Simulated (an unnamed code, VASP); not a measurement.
## Cr: VASP beside the unnamed code

```xyz
1
Lattice="-1.4644 1.4644 1.4644 1.4644 -1.4644 1.4644 1.4644 1.4644 -1.4644" Properties=species:S:1:pos:R:3 pbc="T T T"
Cr    0.0000    0.0000    0.0000
```

Alike in both runs: task single point; functional BHLYP; k mesh 6 × 6 × 6; occupations fermi-dirac, width 0.05 eV; collinear spin.

|  | VASP | unnamed code |
| --- | --- | --- |
| version | VASP 6.6.1 | unnamed code |
| potentials or method | VASP PAW PBE potentials, release 64 (Cr_pv) | unnamed-code PAW |
| plane-wave cutoff (eV) | 520 | 420 |
| valence electrons in the cell | 12 | 14 |

|  | VASP | unnamed code | unnamed code less VASP |
| --- | --- | --- | --- |
| gap on the k mesh at the Fermi level (eV) | none | none | - |
| pressure (GPa) | -25.3 | -25.4 | -0.12 |
| net moment per atom (μB) | 0.06 | 0.06 | 0.000 |
| size of the moment on the site where the two differ most (μB) | 0.06 | 0.07 | +0.004 |

VASP's potentials were made for PBE, not for BHLYP. Site moments also hang on the region over which each program counts them. A gap of «none» marks a metal or a gap that the smearing closes. VASP's potentials hold 12 valence electrons a cell and the unnamed code's 14, so a difference there can come from the potentials and not from the codes.

The k mesh is coarse, so the values compare programs but aren't converged. Noted on the unnamed code's run: the magnetic or orbital state may not be the lowest.

Time and hardware:

|  | VASP | unnamed code |
| --- | --- | --- |
| wall time | not given | 13 s |
| run on | 1 core | 2 threads |
| processor | Intel Xeon Platinum 8488C (Sapphire Rapids) | Arm Neoverse V2 |
| launch command | `mpirun -np 1 vasp_std > vasp.out` | `dft run input.yaml --threads 2 --pin off --max-ram 5632MiB --backend cpu --events-out ev --progress --plain --runs-dir out` |

Each time is that of a single run on a shared host, so it is rough. A time includes anything else that the run computed. The unnamed code was a development build.
